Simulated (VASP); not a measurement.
# Pd (Immm) in VASP: single point with PBEsol

Aim: the single point of Pd with PBEsol.

Program: VASP 6.6.1. These are calculated values, not measurements. Logs are shortened: lines on timing, memory, paths and dates and some standing lists are left out, and cuts for length are marked.

**1. The cell of the first run**

The typed cell holds 3 atoms: a = 2.738 Å, b = 3.879 Å, c = 4.748 Å, α = 114.11°, β = 106.76°, γ = 90.00°.

**2. Single point, PBEsol**

Contents of INCAR:

```
  PREC = Accurate
  ENCUT = 500
  EDIFF = 1E-6
  ISMEAR = 0
  SIGMA = 0.1
  LREAL = False
  LASPH = True
  NELM = 120
  ALGO = Normal
  ISIF = 2
  LWAVE = False
  LCHARG = False
  GGA = PS
  NBANDS = 22
  GGA_COMPAT = False
```

Contents of KPOINTS:

```
regular mesh
0
Gamma
  16 16 16
```

Contents of POSCAR:

```
Pd
1.0
    0.0000000000      1.9361609602     -1.9361609602
    3.8785182360      0.0000000000      0.0000000000
   -1.9392591180     -3.8753715202     -1.9392105600
Pd
3
Direct
    0.3333333333      0.3333333333      0.6666666667
    0.6666666667      0.6666666667      0.3333333333
    0.0000000000      0.0000000000      0.0000000000
```

Potentials or basis: VASP PAW PBE potentials, release 64 (Pd).

On the command line:

```bash
$ cat potpaw_PBE.64/Pd/POTCAR > POTCAR
$ mpirun -np 1 vasp_std > vasp.out
```

OUTCAR:

```text
PREC = Accurate
   ENCUT = 500
   EDIFF = 1E-6
   ISMEAR = 0
   LREAL = False
   LASPH = True
   NELM = 120
   ISIF = 2
   GGA = PS

 ion  position               nearest neighbor table
   1  0.333  0.333  0.667-   2 2.74   3 2.74   2 2.74   3 2.74   3 2.74   2 2.74   3 2.74   3 2.74
                             2 2.74   2 2.74
   2  0.667  0.667  0.333-   1 2.74   3 2.74   1 2.74   3 2.74   3 2.74   1 2.74   3 2.74   3 2.74
                             1 2.74   1 2.74
   3  0.000  0.000  0.000-   1 2.74   2 2.74   2 2.74   1 2.74   2 2.74   1 2.74   1 2.74   2 2.74
                             2 2.74   1 2.74
[... 8 lines left out ...]
 A1 = (   1.9392591180,   3.8753715202,   1.9392105600)
 A2 = (  -1.9392591180,   1.9392105600,   3.8753715202)
 A3 = (   1.9392591180,  -3.8753715202,  -1.9392105600)

Analysis of symmetry for initial positions (statically):
=====================================================================
 Subroutine PRICEL returns following result:

  LATTYP: Found a body centered orthorhombic cell.
 ALAT       =     2.7381450884
 B/A-ratio  =     1.0010500506
 C/A-ratio  =     1.4164765236

  Lattice vectors:

 A1 = (   1.9392591176,  -0.0010165337,  -1.9371774935)
 A2 = (   1.9392591184,   0.0010165337,   1.9371774935)
 A3 = (  -1.9392591178,  -1.9371774933,  -0.0010165333)

   3 primitive cells build up your supercell.

 Routine SETGRP: Setting up the symmetry group for a
 body centered orthorhombic supercell.

 Subroutine GETGRP returns: Found  8 space group operations
 (whereof  8 operations were pure point group operations)
 out of a pool of  8 trial point group operations.

The static configuration has the point symmetry D_2h.

Analysis of symmetry for dynamics (positions and initial velocities):
=====================================================================
 Subroutine PRICEL returns following result:

  LATTYP: Found a body centered orthorhombic cell.
 ALAT       =     2.7381450884
 B/A-ratio  =     1.0010500506
 C/A-ratio  =     1.4164765236

  Lattice vectors:

 A1 = (   1.9392591176,  -0.0010165337,  -1.9371774935)
 A2 = (   1.9392591184,   0.0010165337,   1.9371774935)
 A3 = (  -1.9392591178,  -1.9371774933,  -0.0010165333)

   3 primitive cells build up your supercell.

 Routine SETGRP: Setting up the symmetry group for a
 body centered orthorhombic supercell.

 Subroutine GETGRP returns: Found  8 space group operations
 (whereof  8 operations were pure point group operations)
[... 90 lines left out ...]
 SYSTEM =  unknown system
   PREC   = accura    normal or accurate (medium, high low for compatibility)
   ISTART =      0    job   : 0-new  1-cont  2-samecut
   ICHARG =      2    charge: 1-file 2-atom 10-const
   ISPIN  =      1    spin polarized calculation?
   LNONCOLLINEAR =      F non collinear calculations
   LSORBIT =      F    spin-orbit coupling
   LASPH  =      T    aspherical Exc in radial PAW
   ENCUT  =  500.0 eV  36.75 Ry    6.06 a.u.   4.99  7.07  8.66*2*pi/ulx,y,z
   NELM   =    120;   NELMIN=  2; NELMDL= -5     # of ELM steps
   EDIFF  = 0.1E-05   stopping-criterion for ELM
   LREAL  =      F    real-space projection
   EDIFFG = 0.1E-04   stopping-criterion for IOM
   NSW    =      0    number of steps for IOM
   IBRION =     -1    ionic relax: 0-MD 1-quasi-New 2-CG
   NFREE  =      0    steps in history (QN), initial steepest desc. (CG)
   ISIF   =      2    stress and relaxation
   ISYM   =      2    0-nonsym 1-usesym 2-fastsym
   POTIM  = 0.5000    time-step for ionic-motion
   TEBEG  =    0.0;   TEEND  =   0.0 temperature during run
   PSTRESS=    0.0 pullay stress
   NELECT =      30.0000    total number of electrons
   NUPDOWN=      -1.0000    fix difference up-down
   EMIN   =  10.00;   EMAX   =-10.00  energy-range for DOS
   EFERMI =   0.00;   METHOD = LEGACY
   ISMEAR =     0;   SIGMA  =   0.10  broadening in eV -4-tet -1-fermi 0-gaus
   EFERMI_NEDOS =   21; number of points for ismear=-14 and -15
   IALGO  =     38    algorithm
   IMIX   =      4    mixing-type and parameters
     AMIX     =   0.40;   BMIX     =  1.00
     AMIX_MAG =   1.60;   BMIX_MAG =  1.00
  volume/ion in A,a.u.               =      14.55        98.22
  Fermi-wavevector in a.u.,A,eV,Ry     =   1.444575  2.729850 28.392581  2.086796
  Thomas-Fermi vector in A             =   2.562854
   LORBIT       =      0    0 simple, 1 ext, 2 COOP (PROOUT), +10 PAW based schemes
   GGA     = PS    functional components
   LHFCALC =     F    Hartree Fock is set to
   AEXX    =    0.0000 exact exchange contribution
   IVDW    =     0    specifies the selected vdW correction
   LEPSILON=     F    determine dielectric tensor
   LRPA    =     F    only Hartree local field effects (RPA)
 non-spin polarized calculation
 Gauss-broadening in eV      SIGMA  =   0.10
  energy-cutoff  :      500.00
  volume of cell :       43.66
 maximum number of plane-waves:      1128
   NGX =  9   NGY = 15   NGZ = 17

 number of electron      29.9999998 magnetization

 Free energy of the ion-electron system (eV)
  ---------------------------------------------------
  ext. energy  EPLUGINS =         0.00000000
  ---------------------------------------------------
  free energy    TOTEN  =       -17.89767051 eV

  energy without entropy =      -17.86176207  energy(sigma->0) =      -17.87971629

 E-fermi :   9.8518     XC(G=0): -13.4633

 val. band max:        9.8508841993   @ k =   0.4375   0.2500   0.0625
 cond. band min:       9.8527350159   @ k =   0.0000  -0.3750   0.0625
 fundamental gap:      0.0018508166
 Fermi energy:         9.8517969801

 k-point     1 :       0.0000    0.0000    0.0000
  band No.  band energies     occupation
      1       2.5030      2.00000
      2       5.3511      2.00000
      3       5.3511      2.00000
      4       6.1164      2.00000
      5       6.1164      2.00000
      6       6.9237      2.00000
[... 589 lines left out ...]
     21      21.4394      0.00000
     22      21.7543      0.00000

 [... further k-points ...]
[... 5 lines left out ...]
  --------------------------------------------------------------------------------------
  -------------------------------------------------------------------------------------
  Total       -0.0780693     -0.0997741     -0.0997741     -0.0000000      0.0058094     -0.0000000
  in kB       -2.8646071     -3.6610232     -3.6610232     -0.0000000      0.2131654     -0.0000000
  external PRESSURE =      -3.3955511 kB  Pullay stress =       0.0000000 kB

 VOLUME and BASIS-vectors are now :
 -----------------------------------------------------------------------------
  energy-cutoff  :      500.00
  volume of cell :       43.66
      direct lattice vectors                 reciprocal lattice vectors
     0.000000000  1.936160960 -1.936160960     0.000000000  0.172252289 -0.344233695
     3.878518236  0.000000000  0.000000000     0.257830424 -0.085990703 -0.085990703
    -1.939259118 -3.875371520 -1.939210560     0.000000000 -0.171981406 -0.171981406

 POSITION                                       TOTAL-FORCE (eV/Angst)
 -----------------------------------------------------------------------------------
     -0.00000     -1.93819     -1.93819        -0.000000     -0.000000     -0.000000
      1.93926     -0.00102     -1.93718         0.000000      0.000000     -0.000000
      0.00000      0.00000      0.00000        -0.000000     -0.000000      0.000000
 -----------------------------------------------------------------------------------
    total drift:                               -0.000000      0.000000     -0.000000

  FREE ENERGIE OF THE ION-ELECTRON SYSTEM (eV)
  ---------------------------------------------------
  free  energy   TOTEN  =       -17.8976705078 eV

  energy  without entropy=      -17.8617620722  energy(sigma->0) =      -17.87971629
```

stdout:

```text
POSCAR found type information on POSCAR Pd
 POSCAR found :  1 types and       3 ions
 scaLAPACK will be used
 -----------------------------------------------------------------------------
|                                                                             |
|                                                                             |
|     You enforced a specific xc type in the INCAR file but a different       |
|     I HOPE YOU KNOW WHAT YOU ARE DOING!                                     |
|                                                                             |
 -----------------------------------------------------------------------------

 LDA part: xc-table for (Slater+PW92), standard interpolation
 POSCAR, INCAR and KPOINTS ok, starting setup
 FFT: planning ... GRIDC
 FFT: planning ... GRID_SOFT
 FFT: planning ... GRID
 WAVECAR not read
 entering main loop
```

It took 6.2 min on 1 thread of Oxide Virtual Turin-like, shared host; peak memory 0.47 GiB.

What came out:

| Property | Result |
| --- | --- |
| Free energy | -17.8977 eV |
| Pressure | -0.3 GPa |
| Band gap on the k mesh | zero (bands 15 and 16 overlap by 0.96 eV) |

Caveat: the PAW data sets were made with another functional, which shifts forces and pressure a little.
